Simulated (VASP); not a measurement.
C41O: single point with PBE+D3(BJ)

The system is C41O, a slab with vacuum.

```
C O
1.0
     7.29465    0.00000    0.00000
    -3.33177    7.86203    0.00000
     0.00000    0.00000   23.58096
C O
41 1
Direct
  0.25009 0.16670 0.16963
  0.25009 0.66670 0.16963
  0.75009 0.16670 0.16963
  0.75009 0.66670 0.16963
  0.24991 0.33330 0.16963
  0.24991 0.83330 0.16963
  0.74991 0.33330 0.16963
  0.74991 0.83330 0.16963
  0.25009 0.41670 0.22189
  0.25009 0.91670 0.22189
  0.75009 0.41670 0.22189
  0.75009 0.91670 0.22189
  0.24991 0.08330 0.22189
  0.24991 0.58330 0.22189
  0.74991 0.08330 0.22189
  0.74991 0.58330 0.22189
  0.25001 0.16766 0.27414
  0.25001 0.66766 0.27414
  0.75001 0.16766 0.27414
  0.75001 0.66766 0.27414
  0.24999 0.33234 0.27414
  0.24999 0.83234 0.27414
  0.74999 0.33234 0.27414
  0.74999 0.83234 0.27414
  0.25006 0.41832 0.32662
  0.25006 0.91832 0.32662
  0.75006 0.41832 0.32662
  0.75006 0.91832 0.32662
  0.24994 0.08168 0.32662
  0.24994 0.58168 0.32662
  0.74994 0.08168 0.32662
  0.74994 0.58168 0.32662
  0.24988 0.17722 0.37450
  0.24988 0.67722 0.37450
  0.74988 0.17722 0.37450
  0.74988 0.67722 0.37450
  0.25012 0.32278 0.37450
  0.25012 0.82278 0.37450
  0.75012 0.32278 0.37450
  0.75012 0.82278 0.37450
  0.62488 0.30222 0.53776
  0.62488 0.30222 0.48899
```

```json
{
  "Program": "VASP 6.6.1",
  "Task": "single point",
  "Functional": "PBE",
  "Dispersion": "D3(BJ)",
  "Potentials or basis": "VASP PAW PBE potentials, release 64 (C, O)",
  "Cutoff": "520 eV",
  "k mesh": "4 × 4 × 1",
  "Occupations": "gaussian, width 0.05 eV",
  "Spin": "no spin polarisation"
}
```

- Largest force: 6.697 eV/Å
- Band gap on the k mesh: 0.01 eV (least direct gap 0.03 eV)
- Dispersion energy per atom: -0.113 eV

Forces in eV/Å, atoms in the order of the input:
```
C   -2.575  6.076  1.104
C   -2.576  6.076  1.104
C   -2.573  6.084  1.102
C   -2.579  6.073  1.104
C    2.575 -6.075  1.104
C    2.576 -6.076  1.104
C    2.574 -6.084  1.102
C    2.579 -6.072  1.103
C   -0.161  0.380 -1.156
C   -0.161  0.381 -1.157
C   -0.160  0.380 -1.154
C   -0.163  0.381 -1.158
C    0.161 -0.380 -1.156
C    0.161 -0.380 -1.157
C    0.153 -0.376 -1.156
C    0.162 -0.380 -1.158
C    0.002 -0.004  0.017
C    0.002 -0.005  0.018
C    0.005 -0.022  0.002
C    0.001 -0.001  0.016
C   -0.002  0.006  0.017
C   -0.003  0.005  0.018
C   -0.003 -0.003  0.008
C   -0.001  0.001  0.019
C    0.002  0.019 -0.011
C    0.001  0.022 -0.012
C   -0.007  0.018  0.037
C    0.002  0.027 -0.011
C   -0.001 -0.020 -0.008
C   -0.002 -0.022 -0.013
C   -0.013  0.040 -0.016
C    0.003 -0.020 -0.015
C    0.032 -0.081  0.047
C    0.037 -0.086  0.052
C    0.055 -0.092  0.020
C    0.034 -0.071  0.050
C   -0.036  0.081  0.053
C   -0.037  0.086  0.050
C    0.078  0.014 -0.191
C   -0.035  0.070  0.046
C    0.016 -0.001 -0.707
O   -0.124  0.031  0.940
```

Levels at points of the mesh, in eV from the valence-band top:
| k point | band 83 | band 84 | band 85 | band 86 | band 87 | band 88 |
| --- | --- | --- | --- | --- | --- | --- |
| (0.00, 0.00, 0.00) | -0.80 | -0.20 | -0.02 | 0.04 | 0.58 | 0.64 |
| (0.50, 0.00, 0.00) | -0.91 | -0.14 | -0.13 | 0.24 | 0.25 | 0.82 |
| (0.00, 0.50, 0.00) | -1.03 | -1.02 | -1.02 | 0.58 | 0.58 | 0.60 |
| (0.50, 0.50, 0.00) | -1.11 | -0.76 | -0.76 | 0.48 | 0.48 | 0.70 |

It took 3.8 min on 1 × NVIDIA H100 80GB with 1 thread of AMD EPYC 7R13 Processor (Zen 3), on a shared host, peak memory 2.4 GiB.
